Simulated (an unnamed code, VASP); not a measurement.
## One calculation of In3As, two programs

File INCAR:

```
SYSTEM = In3As
PREC = Accurate ; ENCUT = 520
EDIFF = 1E-6 ; ISMEAR = 0
SIGMA = 0.15 ; LREAL = .FALSE.
LASPH = .TRUE. ; NELM = 80
ALGO = Fast ; ISIF = 2
LWAVE = .FALSE. ; LCHARG = .FALSE.
GGA = PS ; IVDW = 12
NBANDS = 30
```

Contents of KPOINTS:

```
Automatic mesh
0
G
  10 10 10
  0 0 0
```

The input POSCAR:

```
In3As
1.0
    4.5024438172      0.0000000000      0.0000000000
    0.0000000000      4.5924926935      0.0000000000
    0.0000000000      0.0000000000      4.5024438172
In As
3 1
Direct
    0.0000000000      0.5000000000      0.5000000000
    0.5000000000      0.0000000000      0.5000000000
    0.5000000000      0.5000000000      0.0000000000
    0.0000000000      0.0000000000      0.0000000000
```

Input for the unnamed code:

```yaml
crystal:
  lattice:
    - [4.5024438172, 0.0, 0.0]
    - [0.0, 4.5924926935, 0.0]
    - [0.0, 0.0, 4.5024438172]
  atoms:
    - { symbol: In, position: [0.0, 0.5, 0.5] }
    - { symbol: In, position: [0.5, 0.0, 0.5] }
    - { symbol: In, position: [0.5, 0.5, 0.0] }
    - { symbol: As, position: [0.0, 0.0, 0.0] }
basis:
  ecutwfc: 420
kpoints:
  mp_grid: { grid: [10, 10, 10] }
hamiltonian:
  xc: pbesol
  dispersion: d3bj
scf:
  occupations: { method: gaussian, width: 0.15 }
output:
  forces: true
  stress: true
  eigenvalues: true
```

Change from the starting cell: strain +0.0200 x Voigt [0, 1, 0, 0, 0, 0], atoms carried along.

Alike in both runs: task single point; functional PBEsol; dispersion D3(BJ); k mesh 10 × 10 × 10; occupations gaussian, width 0.15 eV; no spin polarisation.

|  | VASP | unnamed code |
| --- | --- | --- |
| version | VASP 6.6.1 | unnamed code |
| potentials or method | VASP PAW PBE potentials, release 64 (In_d, As) | scalar-relativistic, plane waves, PAW |
| plane-wave cutoff (eV) | 520 | 420 |
| valence electrons in the cell | 44 | 54 |

|  | VASP | unnamed code | unnamed code less VASP |
| --- | --- | --- | --- |
| gap on the k mesh at the Fermi level (eV) | none | none | - |
| pressure (GPa) | -1.2 | -1.1 | +0.06 |
| traceless stress, the component that is largest in VASP (GPa) | 0.08 | 0.08 | +0.001 |

VASP's potentials were made for PBE, not for PBEsol. A gap of «none» marks a metal or a gap that the smearing closes. VASP's potentials hold 44 valence electrons a cell and the unnamed code's 54, so a difference there can come from the potentials and not from the codes.

Cost of the runs:

|  | unnamed code | VASP |
| --- | --- | --- |
| wall time | 39 s | not given |
| run on | 1 thread | 1 core |
| processor | Intel Xeon at 2.5 GHz (Skylake/Cascade Lake) | Intel Xeon 6975P-C (Granite Rapids) |
| launch command | `dft run input.yaml --threads 1 --pin off --max-ram 2560MiB --backend cpu --events-out ev --progress --plain --runs-dir out` | `mpirun -np 1 vasp_std > vasp.out` |

Each run was timed once on a shared host, so it is rough. A run may also have computed things that aren't shown. The unnamed code was a development build. These times show the scale of the cost.
